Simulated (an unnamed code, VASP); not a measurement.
## SiAgBr6: VASP beside the unnamed code

INCAR

```
SYSTEM = SiAgBr6
  PREC = Accurate
  ENCUT = 630
  EDIFF = 1E-7
  ISMEAR = 0
  SIGMA = 0.1
  LREAL = .FALSE.
  LASPH = .TRUE.
  NELM = 120
  ALGO = Normal
  ISIF = 3
  LWAVE = .FALSE.
  LCHARG = .FALSE.
  GGA = PE
  IBRION = 2
  NSW = 90
  EDIFFG = -0.04
  GGA_COMPAT = .FALSE.
  NELMIN = 4
```

File KPOINTS:

```
regular mesh
0
G
  4 4 4
  0 0 0
```

Contents of POSCAR:

```
SiAgBr6
1.0
    0.0000000000      5.1000000000      5.1000000000
    5.1000000000      0.0000000000      5.1000000000
    5.1000000000      5.1000000000      0.0000000000
Si Ag Br
1 1 6
Direct
    0.5000000000      0.5000000000      0.5000000000
    0.0000000000      0.0000000000      0.0000000000
    0.7470879700      0.2529120300      0.2529120300
    0.2529120300      0.7470879700      0.2529120300
    0.2529120300      0.2529120300      0.7470879700
    0.2529120300      0.7470879700      0.7470879700
    0.7470879700      0.2529120300      0.7470879700
    0.7470879700      0.7470879700      0.2529120300
```

Input for the unnamed code:

```yaml
crystal:
  lattice:
    - [0.0, 5.1, 5.1]
    - [5.1, 0.0, 5.1]
    - [5.1, 5.1, 0.0]
  atoms:
    - { symbol: Si, position: [0.5, 0.5, 0.5] }
    - { symbol: Ag, position: [0.0, 0.0, 0.0] }
    - { symbol: Br, position: [0.74708797, 0.25291203, 0.25291203] }
    - { symbol: Br, position: [0.25291203, 0.74708797, 0.25291203] }
    - { symbol: Br, position: [0.25291203, 0.25291203, 0.74708797] }
    - { symbol: Br, position: [0.25291203, 0.74708797, 0.74708797] }
    - { symbol: Br, position: [0.74708797, 0.25291203, 0.74708797] }
    - { symbol: Br, position: [0.74708797, 0.74708797, 0.25291203] }
basis:
  ecutwfc: 420
kpoints:
  mp_grid: { grid: [4, 4, 4] }
hamiltonian:
  xc: pbe
scf:
  occupations: { method: gaussian, width: 0.1 }
  lower_state_search: "off"
output:
  forces: true
  stress: true
  eigenvalues: true
relax:
  adjacent_minimum: "off"
  f_tol: 0.04
  max_steps: 70
  cell: { stress_tol: 0.4 }
```

Alike in both runs: task relaxation of cell and atoms; functional PBE; k mesh 4 × 4 × 4; occupations gaussian, width 0.1 eV; no spin polarisation.

```csv
,VASP,unnamed code
version,VASP 6.6.1,unnamed code
potentials or method,"VASP PAW PBE potentials, release 64 (Si, Ag_sv_GW, Br)","scalar-relativistic, plane waves, PAW"
plane-wave cutoff (eV),630,420
valence electrons in the cell,65,65
```

|  | VASP | unnamed code | unnamed code less VASP |
| --- | --- | --- | --- |
| gap on the k mesh at the Fermi level, each at its own relaxed structure (eV) | none | none | - |
| relaxed volume (Å³/atom) | 36.39 | 35.87 | -0.524 |
| relaxed length of the cell vector where the two differ most in proportion (Å) | 7.440 | 7.404 | -0.0359 |

A gap of «none» marks a metal or a gap that the smearing closes.

How long it took:

|  | VASP | unnamed code |
| --- | --- | --- |
| wall time | not given | 32 s |
| run on | 1 core | 1 thread |
| processor | Intel Xeon Platinum 8259CL (Skylake/Cascade Lake) | Intel Xeon Platinum 8259CL (Skylake/Cascade Lake) |
| launch command | `mpirun -np 1 vasp_std > vasp.out` | `dft run input.yaml --threads 1 --pin off --max-ram 2048MiB --backend cpu --events-out ev --progress --plain --runs-dir out` |

Each time is that of a single run on a host shared with other jobs, which can slow it. The unnamed code's time covers its whole relaxation, of 4 steps. The unnamed code was a development build.
